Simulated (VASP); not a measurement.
A run of VASP 6.6.1 is set up as follows.

Contents of INCAR:

```
PREC = Accurate ; ENCUT = 600
EDIFF = 1E-6 ; ISMEAR = 0
SIGMA = 0.02 ; LREAL = F
LASPH = T ; NELM = 200
ALGO = Normal ; ISIF = 2
LWAVE = F ; LCHARG = F
LMAXMIX = 4 ; LDAU = T
LDAUTYPE = 2 ; LDAUL = 2 -1
LDAUU = 3.32 0 ; LDAUJ = 0 0
LDAUPRINT = 1 ; GGA = PE
NBANDS = 14 ; GGA_COMPAT = F
```

File KPOINTS:

```
Automatic mesh
0
Gamma
  10 10 10
```

The input POSCAR:

```
CoO
1.0
    2.4704868704      0.0000000000      0.0000000000
    0.0000000000      2.4704868704      0.0000000000
    0.0000000000      0.0000000000      2.4704868704
Co O
1 1
Direct
    0.0000000000      0.0000000000      0.0000000000
    0.5000000000      0.5000000000      0.5000000000
```

Potentials or basis: VASP PAW PBE potentials, release 64 (Co, O).

Command:

```console
$ cat potpaw_PBE.64/Co/POTCAR potpaw_PBE.64/O/POTCAR > POTCAR
$ mpirun -np 1 vasp_std > vasp.out
```

What does it give for the band gap on the k mesh?

Zero (an odd number of electrons rules out a gap without spin polarisation).

Estimate the pressure.

23.5 GPa.

Eigenvalues of the final occupation matrices:
```
    site  spin  trace               eigenvalues
site 1 d     1   3.79  0.64 0.64 0.64 0.93 0.93
site 1 d     2   3.79  0.64 0.64 0.64 0.93 0.93
```

Caveat: the cell stands under pressure; an odd number of electrons without spin polarisation forces a metal; a magnetic or distorted state may lie lower; the run has no spin polarisation; U without spin polarisation on a metal has little footing. Spin polarisation is off, so any magnetic state and its effect on volume and gap are missing.

Timing: the PBE+U single point behind this (2 atoms in its input) took 18 s (wall time) on one MPI rank of Intel Xeon 8481C. The host was shared, so the time is rough.
